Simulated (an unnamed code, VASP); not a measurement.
**One calculation of CuAu, two programs**

```xyz
2
Lattice="1.4431 0.8331 4.2562 -1.4431 0.8331 4.2562 0.0000 -1.6663 4.2562" Properties=species:S:1:pos:R:3 pbc="T T T"
Au    0.0000    0.0000    0.0000
Cu    0.0000    0.0000    6.3843
```

Alike in both runs: task relaxation of cell and atoms; functional RPBE; k mesh 11 × 11 × 11; occupations fermi-dirac, width 0.05 eV; no spin polarisation.

```csv
,VASP,unnamed code
version,VASP 6.6.1,unnamed code
potentials or method,"VASP PAW PBE potentials, release 64 (Au, Cu)",unnamed-code PAW
plane-wave cutoff (eV),600,420
valence electrons in the cell,22,38
```

```tsv
	VASP	unnamed code	unnamed code less VASP
gap on the k mesh at the Fermi level, each at its own relaxed structure (eV)	none	none	-
relaxed volume (Å³/atom)	15.78	15.76	-0.023
relaxed length of the cell vector where the two differ most in proportion (Å)	4.725	4.721	-0.0045
```

VASP's potentials were made for PBE, not for RPBE. A gap of «none» marks a metal or a gap that the smearing closes. VASP's potentials hold 22 valence electrons a cell and the unnamed code's 38, so a difference there can come from the potentials and not from the codes.

Neither program's run includes spin-orbit coupling. Noted on the unnamed code's run: the plane-wave basis is chosen anew once the cell has moved, so the energies of steps on either side of that aren't comparable.

Cost of the runs:

|  | VASP | unnamed code |
| --- | --- | --- |
| wall time | not given | 30 s |
| run on | 1 core | 2 threads |
| processor | Intel Xeon Platinum 8259CL (Skylake/Cascade Lake) | Arm Neoverse V1 |
| launch command | `mpirun -np 1 vasp_std > vasp.out` | `dft run input.yaml --threads 2 --pin off --max-ram 5632MiB --backend cpu --events-out ev --progress --plain --runs-dir out` |

Each time is that of a single run on a host shared with other jobs, which can slow it. The unnamed code's time covers its whole relaxation, of 8 steps. The unnamed code was a development build.
